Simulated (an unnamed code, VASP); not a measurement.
# Pt: VASP beside the unnamed code

The input POSCAR:

```
Pt
1.0
   -1.5842200000      1.5842200000      1.5842200000
    1.5842200000     -1.5842200000      1.5842200000
    1.5842200000      1.5842200000     -1.5842200000
Pt
1
Direct
    0.0000000000      0.0000000000      0.0000000000
```

Contents of INCAR.step1:

```
SYSTEM = Pt
ALGO     = Normal         ! electronic algorithm
EDIFF    = 1E-5           ! SCF threshold, eV
ENCUT    = 520            ! plane-wave cutoff, eV
GGA      = PE             ! functional
ISIF     = 2              ! what is computed and relaxed
ISMEAR   = -1             ! smearing method
LASPH    = .TRUE.         ! aspherical terms in the spheres
LCHARG   = .FALSE.        ! write CHGCAR
LREAL    = .FALSE.        ! projectors in reciprocal space
LWAVE    = .TRUE.         ! write WAVECAR
NBANDS   = 11             ! bands
NELM     = 80             ! most SCF steps
PREC     = Accurate       ! precision mode
SIGMA    = 0.05           ! smearing width, eV
```

Contents of INCAR.step2:

```
SYSTEM = Pt
AEXX     = 0.25           ! exact-exchange fraction
ALGO     = Normal         ! electronic algorithm
EDIFF    = 1E-6           ! SCF threshold, eV
ENCUT    = 520            ! plane-wave cutoff, eV
GGA      = PS             ! functional
HFSCREEN = 0.207          ! screening, 1/A
ISIF     = 2              ! what is computed and relaxed
ISMEAR   = -1             ! smearing method
ISTART   = 1            
LASPH    = .TRUE.         ! aspherical terms in the spheres
LCHARG   = .FALSE.        ! write CHGCAR
LHFCALC  = .TRUE.         ! exact exchange
LREAL    = .FALSE.        ! projectors in reciprocal space
LWAVE    = .FALSE.        ! write WAVECAR
NBANDS   = 11             ! bands
NELM     = 80             ! most SCF steps
PREC     = Accurate       ! precision mode
PRECFOCK = Normal       
SIGMA    = 0.05           ! smearing width, eV
```

The input KPOINTS:

```
k-points
0
G
  6 6 6
  0 0 0
```

The input input:

```
crystal:
  lattice:
    - [-1.58422, 1.58422, 1.58422]
    - [1.58422, -1.58422, 1.58422]
    - [1.58422, 1.58422, -1.58422]
  atoms:
    - { symbol: Pt, position: [0.0, 0.0, 0.0] }
hamiltonian:
  xc:
    exchange: hjs_pbesol
    correlation: pbesol
    exx: { coeff: 0.25, omega: 0.207 }
  pseudopotentials: { kind: paw }
kpoints:
  mp_grid: { grid: [6, 6, 6] }
  band_path:
    path:
      - [[0.0, 0.0, 0.0], [0.5, -0.5, 0.5], [0.0, 0.0, 0.5], [0.0, 0.0, 0.0], [0.25, 0.25, 0.25], [0.5, -0.5, 0.5]]
      - [[0.25, 0.25, 0.25], [0.0, 0.0, 0.5]]
    npoints: 4
scf:
  occupations: { method: fermi_dirac, width: 0.05 }
  n_extra_bands: 6
output:
  forces: true
  stress: true
  eigenvalues: true
  fatbands: false
```

Alike in both runs: functional PBEsol-based screened hybrid with a share of 0.25 of exact exchange and HFSCREEN = 0.207; k mesh 6 × 6 × 6; occupations fermi-dirac, width 0.05 eV; no spin polarisation.

|  | VASP | unnamed code |
| --- | --- | --- |
| version | VASP 6.6.1 | unnamed code |
| potentials or method | VASP PAW PBE potentials, release 64 (Pt) | unnamed-code PAW |
| plane-wave cutoff (eV) | 520 | 420 |
| valence electrons in the cell | 10 | 18 |
| task | single point | band structure |

The unnamed code gave:

| Quantity | Value |
| --- | --- |
| gap on the k mesh at the Fermi level (eV) | none |
| pressure (GPa) | -14.9 |

Which values does VASP return?

gap on the k mesh at the Fermi level (eV): none; pressure (GPa): -14.6.

VASP's potentials were made for PBE, not for PBEsol-based screened hybrid. A gap of «none» marks a metal or a gap that the smearing closes. VASP's potentials hold 10 valence electrons a cell and the unnamed code's 18, so a difference there can come from the potentials and not from the codes.

The k mesh is coarse, so the values compare programs but aren't converged. Spin-orbit coupling is off throughout.

Time and hardware:

|  | VASP | unnamed code |
| --- | --- | --- |
| wall time | not given | 23 s |
| run on | 1 core | 2 threads |
| processor | Intel Xeon Platinum 8375C (Ice Lake) | AMD EPYC 7R13 (Zen 3) |
| GPUs | none | 1 NVIDIA H100 GPU |
| launch command | `mpirun -np 1 vasp_std > vasp.out` | not recorded |

Each run was timed once on a shared host, so it is rough. A run may also have computed things that aren't shown. The unnamed code was a development build.
